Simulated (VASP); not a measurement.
Write the native input for VASP 6.6.1 that does the following.

- Task: single point
- Functional: PBE
- Potentials or basis: VASP PAW PBE potentials, release 64 (Pt)
- Cutoff: 500 eV
- k mesh: 18 × 18 × 18
- Occupations: gaussian, width 0.1 eV
- Spin: no spin polarisation
- Dipole correction: no
- Further INCAR settings: ALGO = Normal; EDIFF = 1e-06; NBANDS = 11

The structure of Pt lies in POSCAR:

```
Pt
1.0
    0.0000000000      1.9849662351      1.9849662351
    1.9849662351      0.0000000000      1.9849662351
    1.9849662351      1.9849662351      0.0000000000
Pt
1
Direct
    0.0000000000      0.0000000000      0.0000000000
```

These files were run (other wordings do the same):

INCAR

```
SYSTEM = Pt
  PREC = Accurate
  ENCUT = 500
  EDIFF = 1E-6
  ISMEAR = 0
  SIGMA = 0.1
  LREAL = .False.
  LASPH = .True.
  NELM = 120
  ALGO = Normal
  ISIF = 2
  LWAVE = .False.
  LCHARG = .True.
  GGA = PE
  LELF = .True.
  LVHAR = .True.
  NBANDS = 11
  GGA_COMPAT = .False.
```

KPOINTS

```
regular mesh
0
Gamma
  18 18 18
  0 0 0
```

Potentials or basis: VASP PAW PBE potentials, release 64 (Pt).

Command:

```console
$ cat potpaw_PBE.64/Pt/POTCAR > POTCAR
$ mpirun -np 1 vasp_std > vasp.out
```

It gave:

The pressure is -0.4 GPa and the band gap on the k mesh is zero (bands 5 and 6 overlap by 2.09 eV).

Caveat: spin-orbit coupling is left out, which moves the levels of the heavy elements.

Wall time 20 s on 1 thread of Intel Xeon 8481C, with other jobs on the host, peak memory 0.15 GiB.
